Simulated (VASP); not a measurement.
Input of a VASP 6.6.1 run:

The input INCAR:

```
PREC     = Accurate       # precision mode
ENCUT    = 600            # plane-wave cutoff, eV
EDIFF    = 1E-6           # SCF threshold, eV
ISMEAR   = 0              # smearing method
SIGMA    = 0.1            # smearing width, eV
LREAL    = False          # projectors in reciprocal space
LASPH    = True           # aspherical terms in the spheres
NELM     = 200            # most SCF steps
ALGO     = Normal         # electronic algorithm
ISIF     = 2              # what is computed and relaxed
LWAVE    = False          # write WAVECAR
LCHARG   = False          # write CHGCAR
ISPIN    = 2              # spin polarisation
MAGMOM   = 0 0 0 0 1 1    # initial moments
LORBIT   = 11             # projections on sites
GGA      = PE             # functional
NBANDS   = 24             # bands
GGA_COMPAT= False
```

KPOINTS

```
regular mesh
0
Gamma
  6 4 2
```

Contents of POSCAR:

```
MgSiN
1.0
    2.9644641344      0.0000000000      0.0000000000
    0.0000000000      3.8118311716      0.0000000000
    0.0000000000      0.0000000000      8.4808013502
Mg Si N
2 2 2
Direct
    0.5000000000      0.5000000000      0.8756683146
    0.0000000000      0.0000000000      0.1243316854
    0.0000000000      0.5000000000      0.5837752996
    0.5000000000      0.0000000000      0.4162247004
    0.5000000000      0.5000000000      0.4575676658
    0.0000000000      0.0000000000      0.5424323342
```

Potentials or basis: VASP PAW PBE potentials, release 64 (Mg, Si, N).

Launch:

```sh
$ cat potpaw_PBE.64/Mg/POTCAR potpaw_PBE.64/Si/POTCAR potpaw_PBE.64/N/POTCAR > POTCAR
$ mpirun -np 1 vasp_std > vasp.out
```

**Question.** Predict the pressure.

**Answer.** 0.2 GPa.

**Question.** Estimate the band gap on the k mesh.

**Answer.** Zero (filled and empty bands overlap).

Forces in eV/Å, atoms in the order of the input:
```
Mg   0.000  0.000 -0.106
Mg   0.000  0.000  0.106
Si   0.000  0.000 -0.003
Si   0.000  0.000  0.003
N    0.000  0.000 -0.040
N    0.000  0.000  0.040
```

Caveat: the k points lie up to 0.41 Å⁻¹ apart, too coarse for converged energies and pressures of a metal.

Run time: the PBE single point behind this (6 atoms in its input) needed 2.8 min on one MPI rank of Intel Xeon 8481C. The host was shared, so the time is rough.
